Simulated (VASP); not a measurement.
Set up this calculation in VASP 6.6.1, as the native input.

- Task: single point
- Functional: PBE
- Dispersion: D4
- Potentials or basis: VASP PAW PBE potentials, release 64 (Se, Bi_d)
- Cutoff: 400 eV
- k mesh: 12 × 12 × 1
- Occupations: gaussian, width 0.04 eV
- Spin: no spin polarisation
- Dipole correction: yes
- Further INCAR settings: ALGO = Normal; EDIFF = 1e-06; NBANDS = 32; NELMDL = -8

The structure of Bi2Se3 lies in POSCAR:

```
Bi2Se3
1.0
    4.1798608472      0.0000000000      0.0000000000
   -2.0899304236      3.6198656779      0.0000000000
    0.0000000000      0.0000000000     28.6800000000
Se Bi
3 2
Direct
    0.0000000000      0.0000000000      0.4929879213
    0.6666666667      0.3333333333      0.6133997673
    0.3333333333      0.6666666667      0.7339766347
    0.3333333333      0.6666666667      0.5469524594
    0.0000000000      0.0000000000      0.6799750125
```

The input as run:

INCAR

```
SYSTEM = Bi2Se3
  PREC = Accurate
  ENCUT = 400
  EDIFF = 1E-6
  ISMEAR = 0
  SIGMA = 0.04
  LREAL = .FALSE.
  LASPH = .TRUE.
  NELM = 120
  ALGO = Normal
  ISIF = 2
  LWAVE = .FALSE.
  LCHARG = .FALSE.
  LDIPOL = .TRUE.
  IDIPOL = 3
  DIPOL = 0.5 0.5 0.613
  GGA = PE
  IVDW = 13
  NBANDS = 32
  GGA_COMPAT = .FALSE.
  NELMDL = -8
```

KPOINTS

```
regular mesh
0
G
  12 12 1
  0 0 0
```

Potentials or basis: VASP PAW PBE potentials, release 64 (Se, Bi_d).

Command:

```sh
$ cat potpaw_PBE.64/Se/POTCAR potpaw_PBE.64/Bi_d/POTCAR > POTCAR
$ mpirun -np 1 vasp_std > vasp.out
```

Results of the run:

The largest force is 0.021 eV/Å. The band gap on the k mesh is 0.80 eV (least direct gap 1.22 eV). The dispersion energy per atom is -0.355 eV.

Caveat: spin-orbit coupling is left out, which moves the levels of the heavy elements.

Wall time 4.2 min on 1 thread of Intel(R) Xeon(R) Processor (Emerald Rapids), with other jobs on the host, peak memory 0.47 GiB.
